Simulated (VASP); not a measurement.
# Nb2SnTe3 (Cmmm) in VASP: further runs, part 2 of 2

VASP 6.6.1. Earlier steps stand in the parts before.

## (4) Relaxation of cell and atoms, PBE

INCAR

```
ALGO = Normal ; EDIFF = 1E-6
EDIFFG = -0.04 ; ENCUT = 600
GGA = PE ; IBRION = 2
ISIF = 3 ; ISMEAR = 0
LASPH = True ; LCHARG = False
LREAL = False ; LWAVE = False
NELM = 100 ; NSW = 90
PREC = Accurate ; SIGMA = 0.1
```

KPOINTS

```
k-points
0
Gamma
  4 4 4
```

POSCAR

```
Nb2SnTe3
1.0
    3.0525703800     -5.1147802500      0.0000000000
    3.0525703800      5.1147802500      0.0000000000
    0.0000000000      0.0000000000      4.7940070600
Nb Sn Te
2 1 3
Direct
    0.0000000000      0.5000000000      0.5000000000
    0.5000000000      0.0000000000      0.5000000000
    0.5000000000      0.5000000000      0.0000000000
    0.1601293000      0.8398707000      0.0000000000
    0.8398707000      0.1601293000      0.0000000000
    0.0000000000      0.0000000000      0.5000000000
```

Potentials or basis: VASP PAW PBE potentials, release 64 (Nb_sv, Sn_d, Te).

Command:

```bash
$ cat potpaw_PBE.64/Nb_sv/POTCAR potpaw_PBE.64/Sn_d/POTCAR potpaw_PBE.64/Te/POTCAR > POTCAR
$ mpirun -np 1 vasp_std > vasp.out
```

OUTCAR:

```text
EDIFF = 1E-6
   EDIFFG = -0.04
   ENCUT = 600
   GGA = PE
   IBRION = 2
   ISIF = 3
   ISMEAR = 0
   LASPH = True
   LREAL = False
   NELM = 100
   NSW = 90
   PREC = Accurate

 ion  position               nearest neighbor table
   1  0.000  0.500  0.500-   6 2.98   6 2.98   4 2.99   4 2.99   5 2.99   5 2.99
   2  0.500  0.000  0.500-   6 2.98   6 2.98   4 2.99   4 2.99   5 2.99   5 2.99
   3  0.500  0.500  0.000-   4 3.46   5 3.46   4 3.46   5 3.46   4 3.48   5 3.48
   4  0.160  0.840  0.000-   6 2.90   6 2.90   1 2.99   1 2.99   2 2.99   2 2.99   5 3.28   3 3.46
                             3 3.46   3 3.48   5 3.56   5 3.56
   5  0.840  0.160  0.000-   6 2.90   6 2.90   1 2.99   1 2.99   2 2.99   2 2.99   4 3.28   3 3.46
                             3 3.46   3 3.48   4 3.56   4 3.56
   6  0.000  0.000  0.500-   4 2.90   5 2.90   4 2.90   5 2.90   1 2.98   2 2.98   1 2.98   2 2.98

  LATTYP: Found a base centered orthorhombic cell.
 ALAT       =     6.1051407600
 B/A-ratio  =     1.6755650528
[... 308 lines left out ...]

 number of electron      58.0000003 magnetization

------------------------ aborting loop because EDIFF is reached ----------------------------------------
[... 75 lines left out ...]
--------------------------------------- Ionic step       10  -------------------------------------------

 number of electron      58.0000005 magnetization

 Free energy of the ion-electron system (eV)
  ---------------------------------------------------
  ext. energy  EPLUGINS =         0.00000000
  ---------------------------------------------------
  free energy    TOTEN  =       -31.36325577 eV

  energy without entropy =      -31.32483903  energy(sigma->0) =      -31.34404740

 E-fermi :   8.8110     XC(G=0): -10.4835

 val. band max:        8.8016068218   @ k =   0.5000   0.2500   0.2500
 cond. band min:       8.8268009232   @ k =   0.2500   0.2500   0.2500
 fundamental gap:      0.0251941014
 Fermi energy:         8.8109769700

 k-point     1 :       0.0000    0.0000    0.0000
  band No.  band energies     occupation
      1     -46.5767      2.00000
      2     -46.4354      2.00000
      3     -23.0715      2.00000
      4     -22.7249      2.00000
      5     -22.6891      2.00000
      6     -22.5782      2.00000
[... 799 lines left out ...]
  FREE ENERGIE OF THE ION-ELECTRON SYSTEM (eV)
  ---------------------------------------------------
  free  energy   TOTEN  =       -31.3632557729 eV

  energy  without entropy=      -31.3248390350  energy(sigma->0) =      -31.34404740

 reached required accuracy - stopping structural energy minimisation
```

OSZICAR:

```text
N       E                     dE             d eps       ncg     rms          rms(c)
DAV:   1     0.711692176088E+03    0.71169E+03   -0.29854E+04  1436   0.202E+03
DAV:   2     0.755057028477E+02   -0.63619E+03   -0.62749E+03  1468   0.634E+02
DAV:   3    -0.211780595709E+02   -0.96684E+02   -0.94574E+02  2236   0.205E+02
DAV:   4    -0.303040301411E+02   -0.91260E+01   -0.88387E+01  2304   0.520E+01
[... 104 lines left out ...]
DAV:   4    -0.313632826598E+02    0.44636E-03   -0.24203E-03  2426   0.229E-01    0.734E-02
DAV:   5    -0.313632562798E+02    0.26380E-04   -0.26424E-04  2272   0.857E-02    0.388E-02
DAV:   6    -0.313632539732E+02    0.23066E-05   -0.38131E-05  2510   0.365E-02    0.170E-02
DAV:   7    -0.313632550763E+02   -0.11031E-05   -0.79346E-06  1922   0.167E-02    0.782E-03
DAV:   8    -0.313632557729E+02   -0.69658E-06   -0.76369E-07  1072   0.754E-03
  10 F= -.31363256E+02 E0= -.31344047E+02  d E =-.691938E-03
```

Run time: 9.9 min. Hardware: 1 thread of Intel Xeon 6975P-C (Granite Rapids), shared host; peak memory 0.38 GiB.

Results:

```
Free energy                           : -31.3633 eV
Relaxed volume                        : 25.73 Å³/atom
Relaxed cell                          : a = 6.111 Å, b = 6.111 Å, c = 5.105 Å, α = 90.00°, β = 90.00°, γ = 125.94°
Space group after relaxing (to 0.1 Å) : Cmmm (No. 65)
Energy gained by relaxing             : 196.6 meV/atom
Ionic steps                           : 10
Pressure after relaxing               : 0.0 GPa
Largest force after relaxing          : 0.003 eV/Å
Band gap on the k mesh                : zero (bands 29 and 30 overlap by 0.51 eV)
```

Forces in eV/Å, atoms in the order of the input:
```
Nb   0.000  0.000  0.000
Nb   0.000  0.000  0.000
Sn   0.000  0.000  0.000
Te   0.000  0.003  0.000
Te   0.000 -0.003  0.000
Te   0.000  0.000  0.000
```

Step by step:
```tsv
step	energy change (eV)	largest force (eV/Å)	pressure (GPa)	volume (Å³)
1	0.0000	2.5385	3.04	149.70
2	-1.0151	0.5883	-2.85	159.57
3	-1.0447	0.3194	-3.54	161.35
4	-1.1168	0.2723	2.51	149.54
5	-1.1681	0.0304	-0.11	153.94
6	-1.1769	0.0230	0.16	153.58
7	-1.1773	0.0375	0.26	153.49
8	-1.1788	0.0286	-0.10	154.34
9	-1.1789	0.0264	-0.18	154.55
10	-1.1796	0.0033	-0.01	154.35
```

Final structure:
```yaml
crystal:
  lattice:
    - [2.77733, -5.44373, 0.00000]
    - [2.77733, 5.44373, 0.00000]
    - [0.00000, 0.00000, 5.10466]
  atoms:
    - { symbol: Nb, position: [0.00000, 0.50000, 0.50000] }
    - { symbol: Nb, position: [0.50000, 0.00000, 0.50000] }
    - { symbol: Sn, position: [0.50000, 0.50000, 0.00000] }
    - { symbol: Te, position: [0.17693, 0.82307, 0.00000] }
    - { symbol: Te, position: [0.82307, 0.17693, 0.00000] }
    - { symbol: Te, position: [0.00000, 0.00000, 0.50000] }
```

Levels at points of the mesh, in eV from the Fermi level:
```
           k point  band 25  band 26  band 27  band 28  band 29  band 30  band 31  band 32  band 33  band 34
(0.00, 0.00, 0.00)    -2.26    -1.38    -1.25    -0.71    -0.51    -0.02     0.17     0.48     1.12     2.39
(0.50, 0.00, 0.00)    -1.50    -1.32    -1.04    -0.70     0.03     0.08     0.41     0.53     0.93     1.20
(0.50, 0.50, 0.00)    -1.74    -1.60    -1.32    -0.69     0.17     0.18     1.06     1.72     2.06     2.15
(0.00, 0.00, 0.50)    -2.64    -2.35    -0.48    -0.26     0.09     0.10     0.21     0.75     0.93     1.18
(0.50, 0.00, 0.50)    -1.49    -0.79    -0.52    -0.31    -0.19     0.28     0.38     0.50     0.68     1.52
(0.50, 0.50, 0.50)    -2.11    -1.74    -1.26    -1.11    -1.05    -0.18    -0.17     0.67     0.75     1.55
```

Caveat: spin-orbit coupling is left out, which moves the levels of the heavy elements.

## (5) Single point, PBE, collinear spin

This run uses another cell than the first one, of 25.75 Å³/atom.

INCAR

```
ALGO = Normal ; EDIFF = 1E-6
ENCUT = 520 ; GGA = PE
ISIF = 2 ; ISMEAR = 0
ISPIN = 2 ; LASPH = True
LCHARG = False ; LMAXMIX = 4
LORBIT = 11 ; LREAL = False
LWAVE = False ; MAGMOM = 1 1 0 0 0 0
NBANDS = 42 ; NELM = 150
PREC = Accurate ; SIGMA = 0.1
```

KPOINTS is that of step 4.

POSCAR

```
Nb2SnTe3
1.0
    2.7792756074     -5.4539562854      0.0000000000
    2.7792756074      5.4539562854      0.0000000000
    0.0000000000      0.0000000000      5.0956104300
Nb Sn Te
2 1 3
Direct
    0.0000000000      0.5000000000      0.5000000000
    0.5000000000      0.0000000000      0.5000000000
    0.5000000000      0.5000000000      0.0000000000
    0.1772619779      0.8227380221      0.0000000000
    0.8227380221      0.1772619779      0.0000000000
    0.0000000000      0.0000000000      0.5000000000
```

Command:

```bash
$ cat potpaw_PBE.64/Nb_sv/POTCAR potpaw_PBE.64/Sn_d/POTCAR potpaw_PBE.64/Te/POTCAR > POTCAR
$ mpirun -np 1 vasp_std > vasp.out
```

It took 3.2 min on 1 thread of Intel Xeon 6975P-C (Granite Rapids), shared host; peak memory 0.47 GiB.

It converged, with:

```yaml
Free_energy: -31.3706 eV
Pressure: 0.0 GPa
Largest_force: 0.025 eV/Å
Net_moment: 0.84 μB per cell
Site_moments: Nb +0.27; Sn -0.00; Te +0.00, +0.03 (each value once) μB
Valence_electrons_inside_the_program's_atomic_spheres: Nb 10.63; Sn 11.98; Te 3.38, 3.37 (each value once)
```

Forces in eV/Å, atoms in the order of the input:
```
Nb   0.000  0.000  0.000
Nb   0.000  0.000  0.000
Sn   0.000  0.000  0.000
Te   0.000  0.025  0.000
Te   0.000 -0.025  0.000
Te   0.000  0.000  0.000
```

Stress tensor (GPa, compression positive):
```
 0.30  0.00  0.00
 0.00  0.42  0.00
 0.00  0.00 -0.72
```

Levels at points of the mesh, in eV from the Fermi level:
Spin up:
| k point | band 28 | band 29 | band 30 | band 31 | band 32 | band 33 |
| --- | --- | --- | --- | --- | --- | --- |
| (0.00, 0.00, 0.00) | -0.77 | -0.50 | -0.24 | 0.08 | 0.39 | 1.11 |
| (0.50, 0.00, 0.00) | -0.79 | -0.12 | -0.05 | 0.34 | 0.45 | 0.87 |
| (0.50, 0.50, 0.00) | -0.73 | -0.06 | -0.01 | 1.03 | 1.68 | 2.02 |
| (0.00, 0.00, 0.50) | -0.39 | 0.02 | 0.05 | 0.13 | 0.73 | 0.78 |
| (0.50, 0.00, 0.50) | -0.40 | -0.28 | 0.19 | 0.22 | 0.43 | 0.47 |
| (0.50, 0.50, 0.50) | -1.16 | -1.07 | -0.39 | -0.28 | 0.64 | 0.72 |
Spin down:
| k point | band 24 | band 25 | band 26 | band 27 | band 28 | band 29 | band 30 | band 31 | band 32 | band 33 |
| --- | --- | --- | --- | --- | --- | --- | --- | --- | --- | --- |
| (0.00, 0.00, 0.00) | -2.63 | -2.25 | -1.30 | -1.11 | -0.69 | -0.50 | 0.21 | 0.25 | 0.55 | 1.12 |
| (0.50, 0.00, 0.00) | -2.15 | -1.46 | -1.21 | -1.04 | -0.67 | 0.08 | 0.29 | 0.47 | 0.60 | 0.96 |
| (0.50, 0.50, 0.00) | -2.72 | -1.69 | -1.62 | -1.28 | -0.71 | 0.32 | 0.42 | 1.09 | 1.73 | 2.07 |
| (0.00, 0.00, 0.50) | -2.73 | -2.59 | -2.29 | -0.36 | -0.17 | 0.08 | 0.16 | 0.30 | 0.81 | 1.09 |
| (0.50, 0.00, 0.50) | -2.39 | -1.49 | -0.75 | -0.45 | -0.24 | -0.13 | 0.37 | 0.56 | 0.56 | 0.89 |
| (0.50, 0.50, 0.50) | -2.26 | -2.13 | -1.67 | -1.19 | -1.04 | -1.04 | -0.10 | 0.03 | 0.63 | 0.73 |

Caveat: a moment this small can come from the mesh or the smearing; spin-orbit coupling is left out, which moves the levels of the heavy elements.

## (6) Summary

```csv
task,spin,cell,cutoff (eV),gap on the mesh (eV),pressure (GPa),largest force (eV/Å)
single point,off,"a = 5.956, b = 5.956, c = 4.794 Å, angles 90.0, 90.0, 118.3°, 6 atoms, atomic positions A",520,none,3.0,2.54
single point,off,"a = 6.121, b = 6.121, c = 5.096 Å, angles 90.0, 90.0, 126.0°, 6 atoms, atomic positions B",520,none,0.0,0.01
relaxation of cell and atoms,off,"relaxed from a = 5.956, b = 5.956, c = 4.794 Å, angles 90.0, 90.0, 118.3°, 6 atoms, atomic positions A",600,none,0.0,-
single point,collinear,"a = 6.121, b = 6.121, c = 5.096 Å, angles 90.0, 90.0, 126.0°, 6 atoms, atomic positions B",520,none,0.0,0.03
```

Alike in all rows: level PBE; potentials or basis VASP PAW PBE potentials, release 64 (Nb_sv, Sn_d, Te); k mesh 4 × 4 × 4; smearing gaussian 0.1 eV.

Caveats: spin-orbit coupling is left out, which moves the levels of the heavy elements; the stress differs along the axes, from -6 to 10 GPa (at least some runs); forces of over 1 eV/Å act on the atoms, so gaps and moduli don't describe the material at rest (at least some runs); a moment this small can come from the mesh or the smearing (at least some runs).

Absolute energies hang on the potentials; compare differences alone.

The gap in the log of VASP goes by the Fermi energy; the results here count the filled bands.